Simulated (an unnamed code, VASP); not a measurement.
# K2TaO3: VASP beside the unnamed code

```
CELL_PARAMETERS angstrom
2.88444 1.66533 2.87811
-2.88444 1.66533 2.87811
0.00000 -3.33067 2.87811
ATOMIC_POSITIONS crystal
K 0.64014 0.64014 0.64014
K 0.35986 0.35986 0.35986
Ta 0.00000 0.00000 0.00000
O 0.50000 0.00000 0.00000
O 0.00000 0.50000 0.00000
O 0.00000 0.00000 0.50000
```

Change from the starting cell: species swapped into the Er2AlFe3 type (R-3m, No. 166).

Alike in both runs: functional PBE; k mesh 6 × 6 × 6; occupations gaussian, width 0.1 eV; collinear spin.

The unnamed code relaxed the structure, and its values are those at the end. VASP's run is a single point on that final structure, the one shown.

```csv
,VASP,unnamed code
version,VASP 6.6.1,unnamed code
potentials or method,"VASP PAW PBE potentials, release 64 (K_sv, Ta_pv, O)","scalar-relativistic, plane waves, PAW"
plane-wave cutoff (eV),520,420
valence electrons in the cell,47,49
```

The unnamed code gave:

| Item | Value |
| --- | --- |
| gap on the k mesh at the Fermi level (eV) | none |
| pressure (GPa) | 0.0 |
| rms of the force components (eV/Å) | 0.001 |
| net moment per atom (μB) | 0.00 |

Which values does VASP return?

gap on the k mesh at the Fermi level (eV): none; pressure (GPa): 0.8; rms of the force components (eV/Å): 0.004; net moment per atom (μB): 0.00.

A gap of «none» marks a metal or a gap that the smearing closes. With one functional, cell and mesh, what is left measures potentials, basis and numerics. VASP's potentials hold 47 valence electrons a cell and the unnamed code's 49, so a difference there can come from the potentials and not from the codes. The unnamed code's warnings: seeded moment not kept.

Neither program's run includes spin-orbit coupling.

Time and hardware:

- unnamed code: 251 s of wall time on 1 thread of an Intel Xeon Platinum 8488C (Sapphire Rapids), started by `dft run input.yaml --threads 1 --pin off --max-ram 2560MiB --backend cpu --events-out ev --progress --plain --runs-dir out`.

Each run was timed once on a host shared with other jobs, which can slow it. The unnamed code's time covers its whole relaxation, of 15 steps. The unnamed code was a development build.
